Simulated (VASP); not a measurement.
# BaTiO3 (P4/mmm) in VASP: notebook

The runs below take BaTiO3 through single point, with PBE.

Everything below comes from runs of VASP 6.6.1. Logs are shortened: lines on timing, memory, paths and dates and some standing lists are left out, and cuts for length are marked.

## Step 1: The cell of the first run

The structure is tetragonal, space group P4/mmm (No. 123). Conventional cell: a = 4.640 Å, b = 4.640 Å, c = 3.016 Å, α = 90.00°, β = 90.00°, γ = 90.00°. Ba (site symmetry 4/mmm) has 12 O at 2.77 to 3.28 Å and 2 Ba at 3.02 Å and 8 Ti at 3.61 Å within 3.7 Å. Within 2.0 Å of Ti (site symmetry 4/mmm) lie 2 O at 1.51 Å. Within 2.0 Å of O (site symmetry 4/mmm) lie 2 Ti at 1.51 Å. Within 3.1 Å of O (site symmetry mmm) lie 2 Ti at 2.32 Å and 4 Ba at 2.77 Å and 6 O at 2.77 to 3.02 Å.

## Step 2: Single point, PBE

File INCAR:

```
SYSTEM = BaTiO3
PREC = Accurate
ENCUT = 520
EDIFF = 1E-6
ISMEAR = 0
SIGMA = 0.05
LREAL = .FALSE.
LASPH = .TRUE.
NELM = 100
ALGO = Normal
ISIF = 2
LWAVE = .FALSE.
LCHARG = .FALSE.
GGA = PE
NBANDS = 28
```

File KPOINTS:

```
Automatic mesh
0
G
  8 8 8
  0 0 0
```

File POSCAR:

```
BaTiO3
1.0
    4.6398642552      0.0000000000      0.0000000000
    0.0000000000      4.6398642552      0.0000000000
    0.0000000000      0.0000000000      3.0159488786
Ba Ti O
1 1 3
Direct
    0.0000000000      0.0000000000      0.0000000000
    0.5000000000      0.5000000000      0.5000000000
    0.5000000000      0.5000000000      0.0000000000
    0.5000000000      0.0000000000      0.5000000000
    0.0000000000      0.5000000000      0.5000000000
```

Potentials or basis: VASP PAW PBE potentials, release 64 (Ba_sv, Ti_sv, O).

Run with:

```bash
$ cat potpaw_PBE.64/Ba_sv/POTCAR potpaw_PBE.64/Ti_sv/POTCAR potpaw_PBE.64/O/POTCAR > POTCAR
$ mpirun -np 1 vasp_std > vasp.out
```

OUTCAR:

```text
SYSTEM = BaTiO3
   PREC = Accurate
   ENCUT = 520
   EDIFF = 1E-6
   ISMEAR = 0
   LREAL = .FALSE.
   LASPH = .TRUE.
   NELM = 100
   ISIF = 2
   GGA = PE

 ion  position               nearest neighbor table
   1  0.000  0.000  0.000-   4 2.77   5 2.77   4 2.77   5 2.77   5 2.77   5 2.77   4 2.77   4 2.77
                             3 3.28   3 3.28   3 3.28   3 3.28   2 3.61   2 3.61   2 3.61   2 3.61
   2  0.500  0.500  0.500-   3 1.51   3 1.51   5 2.32   4 2.32   4 2.32   5 2.32   1 3.61   1 3.61
                             1 3.61   1 3.61   1 3.61   1 3.61   1 3.61   1 3.61
   3  0.500  0.500  0.000-   2 1.51   2 1.51   1 3.28   1 3.28   1 3.28   1 3.28
   4  0.500  0.000  0.500-   2 2.32   2 2.32   1 2.77   1 2.77   1 2.77   1 2.77
   5  0.000  0.500  0.500-   2 2.32   2 2.32   1 2.77   1 2.77   1 2.77   1 2.77

  LATTYP: Found a simple tetragonal cell.
 ALAT       =     4.6398642552
 C/A-ratio  =     0.6500079987

  Lattice vectors:

 A1 = (   4.6398642552,   0.0000000000,   0.0000000000)
 A2 = (   0.0000000000,   4.6398642552,   0.0000000000)
 A3 = (   0.0000000000,   0.0000000000,   3.0159488786)

Analysis of symmetry for initial positions (statically):
=====================================================================
 Subroutine PRICEL returns:
 Original cell was already a primitive cell.

 Routine SETGRP: Setting up the symmetry group for a
 simple tetragonal supercell.

 Subroutine GETGRP returns: Found 16 space group operations
 (whereof 16 operations were pure point group operations)
 out of a pool of 16 trial point group operations.

The static configuration has the point symmetry D_4h.

Analysis of symmetry for dynamics (positions and initial velocities):
=====================================================================
 Subroutine PRICEL returns:
 Original cell was already a primitive cell.

 Routine SETGRP: Setting up the symmetry group for a
 simple tetragonal supercell.

 Subroutine GETGRP returns: Found 16 space group operations
 (whereof 16 operations were pure point group operations)
 out of a pool of 16 trial point group operations.

The dynamic configuration has the point symmetry D_4h.

 Subroutine INISYM returns: Found 16 space group operations
 (whereof 16 operations are pure point group operations),
 and found     1 'primitive' translations

[... 92 lines left out ...]
   ISTART =      0    job   : 0-new  1-cont  2-samecut
   ICHARG =      2    charge: 1-file 2-atom 10-const
   ISPIN  =      1    spin polarized calculation?
   LNONCOLLINEAR =      F non collinear calculations
   LSORBIT =      F    spin-orbit coupling
   LASPH  =      T    aspherical Exc in radial PAW
   ENCUT  =  520.0 eV  38.22 Ry    6.18 a.u.   8.63  8.63  5.61*2*pi/ulx,y,z
   NELM   =    100;   NELMIN=  2; NELMDL= -5     # of ELM steps
   EDIFF  = 0.1E-05   stopping-criterion for ELM
   LREAL  =      F    real-space projection
[... 7 lines left out ...]
   TEBEG  =    0.0;   TEEND  =   0.0 temperature during run
   PSTRESS=    0.0 pullay stress
   NELECT =      40.0000    total number of electrons
   NUPDOWN=      -1.0000    fix difference up-down
   EMIN   =  10.00;   EMAX   =-10.00  energy-range for DOS
   EFERMI =   0.00;   METHOD = LEGACY
   ISMEAR =     0;   SIGMA  =   0.05  broadening in eV -4-tet -1-fermi 0-gaus
   EFERMI_NEDOS =   21; number of points for ismear=-14 and -15
   IALGO  =     38    algorithm
   IMIX   =      4    mixing-type and parameters
     AMIX     =   0.40;   BMIX     =  1.00
     AMIX_MAG =   1.60;   BMIX_MAG =  1.00
  volume/ion in A,a.u.               =      12.99        87.63
  Fermi-wavevector in a.u.,A,eV,Ry     =   1.392996  2.632381 26.401274  1.940439
  Thomas-Fermi vector in A             =   2.516685
   LORBIT       =      0    0 simple, 1 ext, 2 COOP (PROOUT), +10 PAW based schemes
   GGA     = PE    functional components
   LHFCALC =     F    Hartree Fock is set to
   AEXX    =    0.0000 exact exchange contribution
   IVDW    =     0    specifies the selected vdW correction
   LEPSILON=     F    determine dielectric tensor
   LRPA    =     F    only Hartree local field effects (RPA)
 non-spin polarized calculation
 Gauss-broadening in eV      SIGMA  =   0.05
  energy-cutoff  :      520.00
  volume of cell :       64.93
 maximum number of plane-waves:      1766
 NGX is ok and might be reduce to    36
   NGX = 17   NGY = 17   NGZ = 11

 number of electron      40.0000018 magnetization

 Free energy of the ion-electron system (eV)
  ---------------------------------------------------
  ext. energy  EPLUGINS =         0.00000000
  ---------------------------------------------------
  free energy    TOTEN  =       -31.20072786 eV

  energy without entropy =      -31.20053535  energy(sigma->0) =      -31.20063160

 E-fermi :   5.1002     XC(G=0): -11.1092

 val. band max:        5.0887027336   @ k =   0.0000   0.0000   0.0000
 cond. band min:       5.1997264903   @ k =   0.0000   0.0000   0.1250
 fundamental gap:      0.1110237567
 Fermi energy:         5.1002293210

 k-point     1 :       0.0000    0.0000    0.0000
  band No.  band energies     occupation
      1     -52.6791      2.00000
      2     -30.2519      2.00000
      3     -28.6741      2.00000
      4     -28.6741      2.00000
      5     -21.8773      2.00000
      6     -16.0107      2.00000
[... 733 lines left out ...]
     27      10.9102      0.00000
     28      12.2350      0.00000

 [... further k-points ...]

------------------------ aborting loop because EDIFF is reached ----------------------------------------

  FORCE on cell =-STRESS in cart. coord.  units (eV):
  Direction    XX          YY          ZZ          XY          YZ          ZX
  --------------------------------------------------------------------------------------
  -------------------------------------------------------------------------------------
  Total       -6.4801169     -6.4801169     76.1051380      0.0000000     -0.0000000      0.0000000
  in kB     -159.9038404   -159.9038404   1877.9759848      0.0000000     -0.0000000      0.0000000
  external PRESSURE =     519.3894346 kB  Pullay stress =       0.0000000 kB

 VOLUME and BASIS-vectors are now :
 -----------------------------------------------------------------------------
  energy-cutoff  :      520.00
  volume of cell :       64.93
      direct lattice vectors                 reciprocal lattice vectors
     4.639864255  0.000000000  0.000000000     0.215523547  0.000000000  0.000000000
     0.000000000  4.639864255  0.000000000     0.000000000  0.215523547  0.000000000
     0.000000000  0.000000000  3.015948879     0.000000000  0.000000000  0.331570607

 POSITION                                       TOTAL-FORCE (eV/Angst)
 -----------------------------------------------------------------------------------
      0.00000      0.00000      0.00000         0.000000      0.000000      0.000000
      2.31993      2.31993      1.50797         0.000000      0.000000      0.000000
      2.31993      2.31993      0.00000         0.000000      0.000000      0.000000
      2.31993      0.00000      1.50797         0.000000      0.000000      0.000000
      0.00000      2.31993      1.50797         0.000000      0.000000      0.000000
 -----------------------------------------------------------------------------------
    total drift:                                0.000000      0.000000      0.000000

  FREE ENERGIE OF THE ION-ELECTRON SYSTEM (eV)
  ---------------------------------------------------
  free  energy   TOTEN  =       -31.2007278559 eV

  energy  without entropy=      -31.2005353523  energy(sigma->0) =      -31.20063160
```

OSZICAR:

```text
N       E                     dE             d eps       ncg     rms          rms(c)
DAV:   1     0.455296220168E+03    0.45530E+03   -0.21017E+04  4200   0.155E+03
DAV:   2     0.873227276425E+01   -0.44656E+03   -0.42672E+03  4748   0.431E+02
DAV:   3    -0.392348330514E+02   -0.47967E+02   -0.47384E+02  5920   0.140E+02
DAV:   4    -0.417285797993E+02   -0.24937E+01   -0.24840E+01  6072   0.267E+01
DAV:   5    -0.417867469626E+02   -0.58167E-01   -0.58145E-01  5732   0.368E+00    0.411E+01
DAV:   6    -0.314100142181E+02    0.10377E+02   -0.50445E+01  5444   0.652E+01    0.138E+01
DAV:   7    -0.314860129023E+02   -0.75999E-01   -0.13251E+01  5360   0.252E+01    0.118E+01
DAV:   8    -0.312002423015E+02    0.28577E+00   -0.20974E+00  5772   0.113E+01    0.328E+00
DAV:   9    -0.312009782643E+02   -0.73596E-03   -0.28362E-01  5700   0.434E+00    0.779E-01
DAV:  10    -0.312021818457E+02   -0.12036E-02   -0.36375E-02  5436   0.127E+00    0.557E-01
DAV:  11    -0.312008217857E+02    0.13601E-02   -0.62446E-03  5608   0.706E-01    0.177E-01
DAV:  12    -0.312007407607E+02    0.81025E-04   -0.22871E-03  5272   0.327E-01    0.460E-02
DAV:  13    -0.312007274014E+02    0.13359E-04   -0.19877E-04  5376   0.114E-01    0.254E-02
DAV:  14    -0.312007291826E+02   -0.17812E-05   -0.16485E-05  5464   0.278E-02    0.175E-02
DAV:  15    -0.312007279189E+02    0.12637E-05   -0.96634E-06  4852   0.246E-02    0.500E-03
DAV:  16    -0.312007278559E+02    0.62942E-07   -0.10608E-06  2912   0.651E-03
   1 F= -.31200728E+02 E0= -.31200632E+02  d E =-.192504E-03
```

stdout:

```text
POSCAR found type information on POSCAR BaTiO
 POSCAR found :  3 types and       5 ions
 scaLAPACK will be used
 LDA part: xc-table for (Slater+PW92), standard interpolation
 POSCAR, INCAR and KPOINTS ok, starting setup
 FFT: planning ... GRIDC
 FFT: planning ... GRID_SOFT
 FFT: planning ... GRID
 WAVECAR not read
 entering main loop
```

Run time: 3.5 min. Hardware: 1 thread of Intel Xeon 8259CL, shared host; peak memory 0.28 GiB.

Results:

```yaml
Free_energy: -31.2007 eV
Pressure: 51.9 GPa
```

Caveat: atoms lie so close that the PAW spheres overlap strongly, which falsifies energies and pressures; the cell stands under pressure; spin-orbit coupling is left out, which moves the levels of the heavy elements; semilocal functionals often make such compounds metallic where correlation or magnetic order opens a gap, which also shifts bond lengths.

(Continued in part 2 of 2.)
